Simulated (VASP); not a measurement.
# WSe2 (2H sheet) in VASP: notebook

Runs on WSe2 (2H sheet). Level: PBE. Tasks: single point.

All numbers are computed with VASP 6.6.1; they aren't measurements. Logs are shortened: lines on timing, memory, paths and dates and some standing lists are left out, and cuts for length are marked.

## 1. The cell of the first run

The cell holds a slab with vacuum, 3 atoms: a = 3.320 Å, b = 3.320 Å, c = 30.592 Å, α = 90.00°, β = 90.00°, γ = 120.00°.

## 2. Single point, PBE

The input, INCAR:

```
PREC = Accurate ; ENCUT = 520
EDIFF = 1E-6 ; ISMEAR = 0
SIGMA = 0.02 ; LREAL = F
LASPH = T ; NELM = 80
ALGO = Normal ; ISIF = 2
LWAVE = F ; LCHARG = F
LDIPOL = T ; IDIPOL = 3
DIPOL = 0.5 0.5 0.294 ; GGA = PE
NBANDS = 20
```

The input, KPOINTS:

```
Automatic mesh
0
Gamma
  12 12 1
```

The input, POSCAR:

```
WSe2
1.0
    3.3201912925      0.0000000000      0.0000000000
   -1.6600956463      2.8753700048      0.0000000000
    0.0000000000      0.0000000000     30.5920782400
W Se
1 2
Direct
    0.3333333333      0.6666666667      0.2941938083
    0.6666666667      0.3333333333      0.3490537903
    0.6666666667      0.3333333333      0.2393338263
```

Potentials or basis: VASP PAW PBE potentials, release 64 (W_sv, Se).

Launch:

```console
> cat potpaw_PBE.64/W_sv/POTCAR potpaw_PBE.64/Se/POTCAR > POTCAR
> mpirun -np 1 vasp_std > vasp.out
```

OUTCAR:

```text
PREC = Accurate
   ENCUT = 520
   EDIFF = 1E-6
   ISMEAR = 0
   LREAL = F
   LASPH = T
   NELM = 80
   ISIF = 2
   GGA = PE

 ion  position               nearest neighbor table
   1  0.333  0.667  0.294-   2 2.55   3 2.55   2 2.55   3 2.55   2 2.55   3 2.55
   2  0.667  0.333  0.349-   1 2.55   1 2.55   1 2.55
   3  0.667  0.333  0.239-   1 2.55   1 2.55   1 2.55

  LATTYP: Found a hexagonal cell.
 ALAT       =     3.3201912925
 C/A-ratio  =     9.2139505061

  Lattice vectors:

 A1 = (   3.3201912925,   0.0000000000,   0.0000000000)
 A2 = (  -1.6600956463,   2.8753700048,   0.0000000000)
 A3 = (   0.0000000000,   0.0000000000,  30.5920782400)

Analysis of symmetry for initial positions (statically):
=====================================================================
 Subroutine PRICEL returns:
 Original cell was already a primitive cell.

 Routine SETGRP: Setting up the symmetry group for a
 hexagonal supercell.

 Subroutine GETGRP returns: Found 12 space group operations
 (whereof  6 operations were pure point group operations)
 out of a pool of 24 trial point group operations.

The static configuration has the point symmetry C_3v.
 The point group associated with its full space group is D_3h.

Analysis of symmetry for dynamics (positions and initial velocities):
=====================================================================
 Subroutine PRICEL returns:
 Original cell was already a primitive cell.

 Routine SETGRP: Setting up the symmetry group for a
 hexagonal supercell.

 Subroutine GETGRP returns: Found 12 space group operations
 (whereof  6 operations were pure point group operations)
 out of a pool of 24 trial point group operations.

The dynamic configuration has the point symmetry C_3v.
 The point group associated with its full space group is D_3h.

 Subroutine INISYM returns: Found 12 space group operations
 (whereof  6 operations are pure point group operations),
 and found     1 'primitive' translations

----------------------------------------------------------------------------------------

                                     Primitive cell

  volume of cell :     292.0558

  direct lattice vectors                    reciprocal lattice vectors
     3.320191293  0.000000000  0.000000000     0.301187465  0.173890664  0.000000000
    -1.660095646  2.875370005  0.000000000     0.000000000  0.347781328  0.000000000
     0.000000000  0.000000000 30.592078240     0.000000000  0.000000000  0.032688201

  length of vectors
     3.320191293  3.320191293 30.592078240     0.347781328  0.347781328  0.032688201

  position of ions in fractional coordinates (direct lattice)
     0.333333333  0.666666667  0.294193808
     0.666666667  0.333333333  0.349053790
     0.666666667  0.333333333  0.239333826

  ion indices of the primitive-cell ions
   primitive index   ion index
                 1           1
                 2           2
                 3           3

----------------------------------------------------------------------------------------

 KPOINTS: Automatic mesh

Automatic generation of k-mesh.
 Grid dimensions read from file:
 generate k-points for:   12   12    1

 Generating k-lattice:

  Cartesian coordinates                     Fractional coordinates (reciprocal lattice)
     0.025098955  0.014490889  0.000000000     0.083333333 -0.000000000  0.000000000
     0.000000000  0.028981777  0.000000000     0.000000000  0.083333333  0.000000000
     0.000000000  0.000000000  0.032688201     0.000000000  0.000000000  1.000000000

  Length of vectors
     0.028981777  0.028981777  0.032688201

  Shift w.r.t. Gamma in fractional coordinates (k-lattice)
     0.000000000  0.000000000  0.000000000

 Subroutine IBZKPT returns following result:
 ===========================================

 Found     19 irreducible k-points:

 Following reciprocal coordinates:
            Coordinates               Weight
  0.000000  0.000000  0.000000      1.000000
  0.083333  0.000000  0.000000      6.000000
  0.166667  0.000000  0.000000      6.000000
  0.250000  0.000000  0.000000      6.000000
  0.333333  0.000000  0.000000      6.000000
  0.416667  0.000000  0.000000      6.000000
[... 11 lines left out ...]
  0.333333  0.250000  0.000000     12.000000
  0.333333  0.333333  0.000000      2.000000
   k-points           NKPTS =     19   k-points in BZ     NKDIM =     19   number of bands    NBANDS=     20
   number of dos      NEDOS =    301   number of ions     NIONS =      3
   total plane-waves  NPLWV = 188160
   dimension x,y,z NGX =    28 NGY =   28 NGZ =  240
   dimension x,y,z NGXF=    56 NGYF=   56 NGZF=  480
   ions per type =               1   2
   NGX,Y,Z   is equivalent  to a cutoff of  14.02, 14.02, 13.04 a.u.
   NGXF,Y,Z  is equivalent  to a cutoff of  28.04, 28.04, 26.08 a.u.
 SYSTEM =  unknown system
   PREC   = accura    normal or accurate (medium, high low for compatibility)
   ISTART =      0    job   : 0-new  1-cont  2-samecut
[... 94 lines left out ...]
      2     -41.0828      2.00000
      3     -41.0434      2.00000
      4     -41.0032      2.00000
      5     -17.0929      2.00000
      6     -16.0519      2.00000
[... 12 lines left out ...]
     19       2.4563      0.00000
     20       2.8474      0.00000

 k-point     4 :       0.2500    0.0000    0.0000
  band No.  band energies     occupation
      1     -76.8691      2.00000
      2     -41.0955      2.00000
      3     -41.0728      2.00000
      4     -41.0156      2.00000
      5     -16.6601      2.00000
      6     -15.8377      2.00000
[... 12 lines left out ...]
     19       3.0543      0.00000
     20       3.4661      0.00000

 k-point     5 :       0.3333    0.0000    0.0000
  band No.  band energies     occupation
      1     -76.8669      2.00000
      2     -41.1471      2.00000
      3     -41.0628      2.00000
      4     -41.0279      2.00000
      5     -16.1646      2.00000
      6     -15.5988      2.00000
[... 12 lines left out ...]
     19       3.6895      0.00000
     20       3.7679      0.00000

 k-point     6 :       0.4167    0.0000    0.0000
  band No.  band energies     occupation
      1     -76.8653      2.00000
      2     -41.1845      2.00000
      3     -41.0555      2.00000
      4     -41.0369      2.00000
      5     -15.7424      2.00000
      6     -15.4035      2.00000
[... 12 lines left out ...]
     19       3.9821      0.00000
     20       4.1844      0.00000

 k-point     7 :       0.5000    0.0000    0.0000
  band No.  band energies     occupation
      1     -76.8647      2.00000
      2     -41.1982      2.00000
      3     -41.0528      2.00000
      4     -41.0402      2.00000
      5     -15.5698      2.00000
      6     -15.3267      2.00000
[... 12 lines left out ...]
     19       4.2377      0.00000
     20       4.2645      0.00000
[... 162 lines left out ...]
 k-point    15 :       0.3333    0.1667    0.0000
  band No.  band energies     occupation
      1     -76.8647      2.00000
      2     -41.1723      2.00000
      3     -41.0668      2.00000
      4     -41.0528      2.00000
      5     -15.5971      2.00000
      6     -15.3221      2.00000
[... 12 lines left out ...]
     19       4.6404      0.00000
     20       4.9135      0.00000

 k-point    16 :       0.4167    0.1667    0.0000
  band No.  band energies     occupation
      1     -76.8642      2.00000
      2     -41.1813      2.00000
      3     -41.0725      2.00000
      4     -41.0505      2.00000
      5     -15.4458      2.00000
      6     -15.2520      2.00000
[... 12 lines left out ...]
     19       5.0546      0.00000
     20       5.4183      0.00000

 k-point    17 :       0.2500    0.2500    0.0000
  band No.  band energies     occupation
      1     -76.8647      2.00000
      2     -41.1600      2.00000
      3     -41.0793      2.00000
      4     -41.0528      2.00000
      5     -15.6060      2.00000
      6     -15.3206      2.00000
[... 12 lines left out ...]
     19       4.5194      0.00000
     20       4.9032      0.00000

 k-point    18 :       0.3333    0.2500    0.0000
  band No.  band energies     occupation
      1     -76.8639      2.00000
      2     -41.1626      2.00000
      3     -41.1001      2.00000
      4     -41.0492      2.00000
      5     -15.3738      2.00000
      6     -15.2071      2.00000
[... 12 lines left out ...]
     19       4.2262      0.00000
     20       5.5461      0.00000

 k-point    19 :       0.3333    0.3333    0.0000
  band No.  band energies     occupation
      1     -76.8636      2.00000
      2     -41.1464      2.00000
      3     -41.1249      2.00000
      4     -41.0478      2.00000
      5     -15.2902      2.00000
      6     -15.1628      2.00000
[... 12 lines left out ...]
     19       3.5851      0.00000
     20       5.8301      0.00000

------------------------ aborting loop because EDIFF is reached ----------------------------------------

 vacuum level on the upper side and lower side of the slab       (xc-potential included)        -0.008        -0.008

  FORCE on cell =-STRESS in cart. coord.  units (eV):
  Direction    XX          YY          ZZ          XY          YZ          ZX
  --------------------------------------------------------------------------------------
  -------------------------------------------------------------------------------------
  Total        0.0964976      0.0964976      0.1370010     -0.0000000      0.0000000      0.0000000
  in kB        0.5293721      0.5293721      0.7515685     -0.0000000      0.0000000      0.0000000
  external PRESSURE =       0.6034376 kB  Pullay stress =       0.0000000 kB

 VOLUME and BASIS-vectors are now :
 -----------------------------------------------------------------------------
  energy-cutoff  :      520.00
  volume of cell :      292.06
      direct lattice vectors                 reciprocal lattice vectors
     3.320191293  0.000000000  0.000000000     0.301187465  0.173890664  0.000000000
    -1.660095646  2.875370005  0.000000000     0.000000000  0.347781328  0.000000000
     0.000000000  0.000000000 30.592078240     0.000000000  0.000000000  0.032688201

 POSITION                                       TOTAL-FORCE (eV/Angst)
 -----------------------------------------------------------------------------------
     -0.00000      1.91691      9.00000        -0.000000      0.000000     -0.000000
      1.66010      0.95846     10.67828         0.000000     -0.000000      0.044062
      1.66010      0.95846      7.32172         0.000000     -0.000000     -0.044062
 -----------------------------------------------------------------------------------
    total drift:                                0.000000     -0.000000     -0.000012

  FREE ENERGIE OF THE ION-ELECTRON SYSTEM (eV)
  ---------------------------------------------------
  free  energy   TOTEN  =       -21.6234400871 eV

  energy  without entropy=      -21.6234400871  energy(sigma->0) =      -21.62344009

 vacuum level on the upper side and lower side of the slab         2.296         2.296
```

Wall time 2.5 min (1 thread of Intel Xeon Platinum 8488C (Sapphire Rapids), shared host); peak memory 0.5 GiB.

What came out:

- Free energy: -21.6234 eV
- Largest force: 0.044 eV/Å
- Band gap on the k mesh: 1.55 eV, direct

Forces in eV/Å, atoms in the order of the input:
```
W    0.000  0.000  0.000
Se   0.000  0.000  0.044
Se   0.000  0.000 -0.044
```

Levels at points of the mesh, in eV from the valence-band top:
```tsv
k point	band 9	band 10	band 11	band 12	band 13	band 14	band 15	band 16	band 17	band 18
(0.00, 0.00, 0.00)	-2.34	-2.14	-1.23	-1.23	-0.32	2.90	2.90	3.07	3.07	4.22
(0.50, 0.00, 0.00)	-4.14	-2.96	-2.12	-0.98	-0.95	2.35	2.72	3.68	4.34	4.34
```

Caveat: spin-orbit coupling is left out, which moves the levels of the heavy elements.

## 3. Single point, PBE

The input, INCAR:

```
SYSTEM = WSe2
  PREC = Accurate
  ENCUT = 520
  EDIFF = 1E-6
  ISMEAR = 0
  SIGMA = 0.02
  LREAL = .False.
  LASPH = .True.
  NELM = 60
  ALGO = Normal
  ISIF = 2
  LWAVE = .False.
  LCHARG = .False.
  LDIPOL = .True.
  IDIPOL = 3
  DIPOL = 0.5 0.5 0.294
  GGA = PE
  NBANDS = 20
```

The input, KPOINTS:

```
regular mesh
0
Gamma
  12 12 1
  0 0 0
```

The input, POSCAR:

```
WSe2
1.0
    3.3201954196      0.0000000000      0.0000000000
   -1.6600977098      2.8753735789      0.0000000000
    0.0000000000      0.0000000000     30.5920782400
W Se
1 2
Direct
    0.3333333333      0.6666666667      0.2941938083
    0.6666666667      0.3333333333      0.3490646552
    0.6666666667      0.3333333333      0.2393229613
```

Potentials or basis: VASP PAW PBE potentials, release 64 (W_sv, Se).

Launch:

```console
> cat potpaw_PBE.64/W_sv/POTCAR potpaw_PBE.64/Se/POTCAR > POTCAR
> mpirun -np 1 vasp_std > vasp.out
```

It took 2.7 min on 1 thread of Intel Xeon Platinum 8488C (Sapphire Rapids), shared host; peak memory 0.5 GiB.

The run converged. Its results:

```
Free energy            : -21.6235 eV
Largest force          : 0.038 eV/Å
Band gap on the k mesh : 1.55 eV, direct
```

Forces on the atoms (eV/Å):
```
W    0.000  0.000  0.000
Se   0.000  0.000  0.038
Se   0.000  0.000 -0.038
```

Levels at points of the mesh, in eV from the valence-band top:
| k point | band 11 | band 12 | band 13 | band 14 | band 15 | band 16 |
| --- | --- | --- | --- | --- | --- | --- |
| (0.00, 0.00, 0.00) | -1.23 | -1.23 | -0.32 | 2.90 | 2.90 | 3.07 |
| (0.50, 0.00, 0.00) | -2.12 | -0.98 | -0.95 | 2.35 | 2.72 | 3.68 |

Caveat: spin-orbit coupling is left out, which moves the levels of the heavy elements.

## 4. Single point, PBE

The input, INCAR:

```
SYSTEM = WSe2
PREC     = Accurate       ! precision mode
ENCUT    = 400            ! plane-wave cutoff, eV
EDIFF    = 1E-6           ! SCF threshold, eV
ISMEAR   = 0              ! smearing method
SIGMA    = 0.1            ! smearing width, eV
LREAL    = .FALSE.        ! projectors in reciprocal space
LASPH    = .TRUE.         ! aspherical terms in the spheres
NELM     = 120            ! most SCF steps
ALGO     = Normal         ! electronic algorithm
ISIF     = 2              ! what is computed and relaxed
LWAVE    = .FALSE.        ! write WAVECAR
LCHARG   = .FALSE.        ! write CHGCAR
LDIPOL   = .TRUE.       
IDIPOL   = 3            
DIPOL    = 0.5 0.5 0.294
GGA      = PE             ! functional
NBANDS   = 20             ! bands
GGA_COMPAT= .FALSE.      
NELMDL   = -8
```

The input, KPOINTS:

```
Automatic mesh
0
G
  6 6 1
  0 0 0
```

The input, POSCAR:

```
WSe2
1.0
    3.3201951191      0.0000000000      0.0000000000
   -1.6600975596      2.8753733187      0.0000000000
    0.0000000000      0.0000000000     30.5920782400
W Se
1 2
Direct
    0.3333333333      0.6666666667      0.2941938083
    0.6666666667      0.3333333333      0.3490646816
    0.6666666667      0.3333333333      0.2393229349
```

Launch:

```console
> cat potpaw_PBE.64/W_sv/POTCAR potpaw_PBE.64/Se/POTCAR > POTCAR
> mpirun -np 1 vasp_std > vasp.out
```

Run time: 1.7 min. Hardware: 1 thread of Intel Xeon 8259CL, shared host; peak memory 0.33 GiB.

Results (log left out):

```yaml
Free_energy: -21.6205 eV
Largest_force: 0.042 eV/Å
Band_gap_on_the_k_mesh: 1.55 eV, direct
```

Forces on the atoms (eV/Å):
```
W    0.000  0.000  0.000
Se   0.000  0.000  0.042
Se   0.000  0.000 -0.042
```

Levels at points of the mesh, in eV from the valence-band top:
```tsv
k point	band 9	band 10	band 11	band 12	band 13	band 14	band 15	band 16	band 17	band 18
(0.00, 0.00, 0.00)	-2.34	-2.15	-1.23	-1.23	-0.32	2.90	2.90	3.07	3.07	4.21
(0.50, 0.00, 0.00)	-4.14	-2.96	-2.12	-0.98	-0.95	2.35	2.71	3.67	4.34	4.34
```

Caveat: spin-orbit coupling is left out, which moves the levels of the heavy elements.

## 5. Single point, PBE

The input, INCAR:

```
SYSTEM = WSe2
ALGO = Normal
DIPOL = 0.5 0.5 0.294
EDIFF = 1E-6
ENCUT = 400
GGA = PE
GGA_COMPAT = .False.
IDIPOL = 3
ISIF = 2
ISMEAR = 1
LASPH = .True.
LCHARG = .True.
LDIPOL = .True.
LELF = .True.
LREAL = .False.
LVACPOTAV = .True.
LVHAR = .True.
LWAVE = .False.
NBANDS = 20
NELM = 120
NELMDL = -8
PREC = Accurate
SIGMA = 0.02
```

The input, KPOINTS:

```
k-points
0
Gamma
  12 12 1
  0 0 0
```

The input, POSCAR:

```
WSe2
1.0
    3.3211070980      0.0000000000      0.0000000000
   -1.6605535490      2.8761631155      0.0000000000
    0.0000000000      0.0000000000     30.5920782400
W Se
1 2
Direct
    0.3333333333      0.6666666667      0.2941938083
    0.6666666667      0.3333333333      0.3490597915
    0.6666666667      0.3333333333      0.2393278250
```

Launch:

```console
> cat potpaw_PBE.64/W_sv/POTCAR potpaw_PBE.64/Se/POTCAR > POTCAR
> mpirun -np 1 vasp_std > vasp.out
```

It took 3.8 min on 1 thread of Intel Xeon 8259CL, shared host; peak memory 0.36 GiB.

The run converged. Its results:

| Property | Result |
| --- | --- |
| Free energy | -21.6230 eV |
| Largest force | 0.036 eV/Å |
| Band gap on the k mesh | 1.54 eV, direct |

Forces in eV/Å, atoms in the order of the input:
```
W    0.000  0.000  0.000
Se   0.000  0.000  0.036
Se   0.000  0.000 -0.036
```

Levels at points of the mesh, in eV from the valence-band top:
```csv
k point,band 9,band 10,band 11,band 12,band 13,band 14,band 15,band 16,band 17,band 18
"(0.00, 0.00, 0.00)",-2.34,-2.14,-1.23,-1.23,-0.32,2.90,2.90,3.06,3.06,4.21
"(0.50, 0.00, 0.00)",-4.14,-2.96,-2.12,-0.98,-0.95,2.34,2.71,3.67,4.34,4.34
```

Caveat: spin-orbit coupling is left out, which moves the levels of the heavy elements.

## 6. Single point, PBE

The input, INCAR:

```
SYSTEM = WSe2
PREC = Accurate
ENCUT = 400
EDIFF = 1E-6
ISMEAR = 1
SIGMA = 0.02
LREAL = .False.
LASPH = .True.
NELM = 120
ALGO = Normal
ISIF = 2
LWAVE = .False.
LCHARG = .False.
LDIPOL = .True.
IDIPOL = 3
DIPOL = 0.5 0.5 0.294
GGA = PE
NBANDS = 20
GGA_COMPAT = .False.
NELMDL = -8
```

The input, KPOINTS:

```
Automatic mesh
0
Gamma
  12 12 1
  0 0 0
```

The input, POSCAR:

```
WSe2
1.0
    3.3201951191      0.0000000000      0.0000000000
   -1.6600975596      2.8753733187      0.0000000000
    0.0000000000      0.0000000000     30.5920782400
W Se
1 2
Direct
    0.3333333333      0.6666666667      0.2941938083
    0.6666666667      0.3333333333      0.3490646816
    0.6666666667      0.3333333333      0.2393229349
```

Potentials or basis: VASP PAW PBE potentials, release 64 (W_sv, Se).

Launch:

```console
> cat potpaw_PBE.64/W_sv/POTCAR potpaw_PBE.64/Se/POTCAR > POTCAR
> mpirun -np 1 vasp_std > vasp.out
```

Run time: 2.9 min. Hardware: 1 thread of Intel Xeon 8259CL, shared host; peak memory 0.36 GiB.

Results (log left out):

```
Free energy            : -21.6230 eV
Largest force          : 0.039 eV/Å
Band gap on the k mesh : 1.55 eV, direct
```

Forces on the atoms (eV/Å):
```
W    0.000  0.000  0.000
Se   0.000  0.000  0.039
Se   0.000  0.000 -0.039
```

Levels at points of the mesh, in eV from the valence-band top:
```
           k point  band 9  band 10  band 11  band 12  band 13  band 14  band 15  band 16  band 17  band 18
(0.00, 0.00, 0.00)   -2.34    -2.15    -1.23    -1.23    -0.32     2.90     2.90     3.07     3.07     4.22
(0.50, 0.00, 0.00)   -4.14    -2.96    -2.12    -0.98    -0.95     2.35     2.72     3.68     4.34     4.34
```

Caveat: spin-orbit coupling is left out, which moves the levels of the heavy elements.

## 7. The runs side by side

| cell | k mesh | cutoff (eV) | smearing | gap on the mesh (eV) | largest force (eV/Å) |
| --- | --- | --- | --- | --- | --- |
| a = 3.320, b = 3.320, c = 30.592 Å, angles 90.0, 90.0, 120.0°, 3 atoms | 12 × 12 × 1 | 520 | gaussian 0.02 eV | 1.55 | 0.04 |
| a = 3.320, b = 3.320, c = 30.592 Å, angles 90.0, 90.0, 120.0°, 3 atoms | 6 × 6 × 1 | 400 | gaussian 0.1 eV | 1.55 | 0.04 |
| a = 3.321, b = 3.321, c = 30.592 Å, angles 90.0, 90.0, 120.0°, 3 atoms | 12 × 12 × 1 | 400 | methfessel-paxton 0.02 eV | 1.54 | 0.04 |
| a = 3.320, b = 3.320, c = 30.592 Å, angles 90.0, 90.0, 120.0°, 3 atoms | 12 × 12 × 1 | 400 | methfessel-paxton 0.02 eV | 1.55 | 0.04 |

Alike in all rows: task single point; level PBE; potentials or basis VASP PAW PBE potentials, release 64 (W_sv, Se); no spin polarisation.

On the cell as given the gap runs from 1.54 eV (PBE) to 1.55 eV (PBE); the meshes differ, which moves gaps too.

Caveats: spin-orbit coupling is left out, which moves the levels of the heavy elements.

Absolute energies hang on the potentials; compare differences alone.
